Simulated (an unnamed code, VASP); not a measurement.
**SiO2: VASP beside the unnamed code**

Contents of INCAR:

```
SYSTEM = SiO2
ALGO = Normal
EDIFF = 1E-7
ENCUT = 520
ISIF = 2
ISMEAR = 0
LASPH = .True.
LCHARG = .False.
LREAL = .False.
LWAVE = .False.
NBANDS = 25
NELM = 80
PREC = Accurate
SIGMA = 0.05
```

File KPOINTS:

```
k-points
0
Gamma
  6 6 8
  0 0 0
```

File POSCAR:

```
SiO2
1.0
    4.2050000000      0.0000000000      0.0000000000
    0.0000000000      4.2050000000      0.0000000000
    0.0000000000      0.0000000000      2.7891000000
Si O
2 4
Direct
    0.5000000000      0.5000000000      0.5000000000
    0.0000000000      0.0000000000      0.0000000000
    0.6944252994      0.6944252994      0.0000000000
    0.1944252994      0.8055747006      0.5000000000
    0.3055747006      0.3055747006      0.0000000000
    0.8055747006      0.1944252994      0.5000000000
```

Input for the unnamed code:

```yaml
crystal:
  lattice:
    - [4.205, 0.0, 0.0]
    - [0.0, 4.205, 0.0]
    - [0.0, 0.0, 2.7891]
  atoms:
    - { symbol: Si, position: [0.5, 0.5, 0.5] }
    - { symbol: Si, position: [0.0, 0.0, 0.0] }
    - { symbol: O, position: [0.6944252994, 0.6944252994, 0.0] }
    - { symbol: O, position: [0.1944252994, 0.8055747006, 0.5] }
    - { symbol: O, position: [0.3055747006, 0.3055747006, 0.0] }
    - { symbol: O, position: [0.8055747006, 0.1944252994, 0.5] }
basis:
  ecutwfc: 520.0
kpoints:
  mp_grid: { grid: [6, 6, 8] }
hamiltonian:
  xc: lda
  pseudopotentials: { kind: paw, paw: { folder: soft_1 } }
scf:
  occupations: { method: gaussian, width: 0.05 }
output:
  forces: true
  stress: true
  eigenvalues: true
```

Alike in both runs: task single point; functional LDA; k mesh 6 × 6 × 8; occupations gaussian, width 0.05 eV; no spin polarisation.

```csv
,VASP,unnamed code
version,VASP 6.6.1,unnamed code
potentials or method,"VASP PAW LDA potentials, release 64 (Si, O), cutoff 520 eV","scalar-relativistic, plane waves, PAW"
valence electrons in the cell,32,32
```

VASP gave:

```
gap on the k mesh at the Fermi level (eV)                     : 4.44
least direct gap on the mesh (eV)                             : 4.44
pressure (GPa)                                                : -20.8
traceless stress, the component that is largest in VASP (GPa) : -11.40
rms of the force components (eV/Å)                            : 0.060
```

Task: Which values does the unnamed code return?

Result: gap on the k mesh at the Fermi level (eV): 4.44; least direct gap on the mesh (eV): 4.44; pressure (GPa): -21.7; traceless stress, the component that is largest in VASP (GPa): -11.83; rms of the force components (eV/Å): 0.069.

LDA's correlation is that of Perdew and Zunger in VASP and of Perdew and Wang (1992) in the unnamed code. Atom by atom the forces differ by 0.008 eV/Å (rms over components).

Run times:

|  | VASP | unnamed code |
| --- | --- | --- |
| wall time | not given | 4.2 s |
| run on | 1 core | 2 threads |
| processor | Intel Xeon 6975P-C | Arm Neoverse N1 |
| launch command | `mpirun -np 1 vasp_std > vasp.out` | `dft run input.yaml --threads 2 --pin off --max-ram 4096MiB --backend cpu --events-out ev --progress --plain --runs-dir out` |

Each time is that of a single run on a host shared with other jobs, which can slow it. A run may also have computed things that aren't shown. The unnamed code was a development build.
